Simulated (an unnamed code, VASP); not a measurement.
This is a calculation of TiTe for VASP 6.6.1.

Contents of INCAR:

```
SYSTEM = TiTe
PREC = Accurate
ENCUT = 500
EDIFF = 1E-6
ISMEAR = -1
SIGMA = 0.05
LREAL = .False.
LASPH = .True.
NELM = 120
ALGO = Normal
ISIF = 2
LWAVE = .False.
LCHARG = .True.
GGA = PE
LELF = .True.
LVHAR = .True.
NBANDS = 16
GGA_COMPAT = .False.
```

Contents of KPOINTS:

```
regular mesh
0
Gamma
  7 7 7
  0 0 0
```

POSCAR

```
TiTe
1.0
    3.5569683798      0.0000000000      0.0000000000
    0.0000000000      3.5569683798      0.0000000000
    0.0000000000      0.0000000000      3.5569683798
Ti Te
1 1
Direct
    0.0000000000      0.0000000000      0.0000000000
    0.5000000000      0.5000000000      0.5000000000
```

Potentials or basis: VASP PAW PBE potentials, release 64 (Ti_sv, Te).

Launch:

```bash
$ cat potpaw_PBE.64/Ti_sv/POTCAR potpaw_PBE.64/Te/POTCAR > POTCAR
$ mpirun -np 1 vasp_std > vasp.out
```

Q: Translate it to the unnamed code. Potentials there: all-electron LAPW, scalar-relativistic.

A: As run (the cutoff follows the program's own potentials):

input.yaml

```yaml
crystal:
  lattice:
    - [3.5569683798, 0.0, 0.0]
    - [0.0, 3.5569683798, 0.0]
    - [0.0, 0.0, 3.5569683798]
  atoms:
    - { symbol: Ti, position: [0.0, 0.0, 0.0] }
    - { symbol: Te, position: [0.5, 0.5, 0.5] }
kpoints:
  mp_grid: { grid: [7, 7, 7] }
scf:
  occupations: { method: fermi_dirac, width: 0.05 }
hamiltonian:
  xc: pbe
  pseudopotentials: { kind: all_electron, lapw: { basis_error: 0.0005 } }
output:
  forces: true
  stress: true
  eigenvalues: true
```

Potentials or basis: all-electron LAPW, scalar-relativistic.

Run with:

```bash
$ dft run input.yaml --threads 1 --pin off --max-ram 3072MiB --backend cpu --events-out ev --progress --plain --runs-dir out
```

Both were run:

|  | VASP | unnamed code | unnamed code less VASP |
| --- | --- | --- | --- |
| gap on the k mesh at the Fermi level (eV) | none | none | - |
| pressure (GPa) | -8.2 | -8.2 | 0.00 |

A gap of «none» marks a metal or a gap that the smearing closes. The unnamed code ran all-electron here, and VASP with PAW potentials.

Spin-orbit coupling is off throughout.

Run times:

- unnamed code: 10 s of wall time on 1 thread of an Arm Neoverse N1, started by `dft run input.yaml --threads 1 --pin off --max-ram 3072MiB --backend cpu --events-out ev --progress --plain --runs-dir out`.

Each time is that of a single run on a host shared with other jobs, which can slow it. A run may also have computed things that aren't shown. The unnamed code was a development build. These times show the scale of the cost.
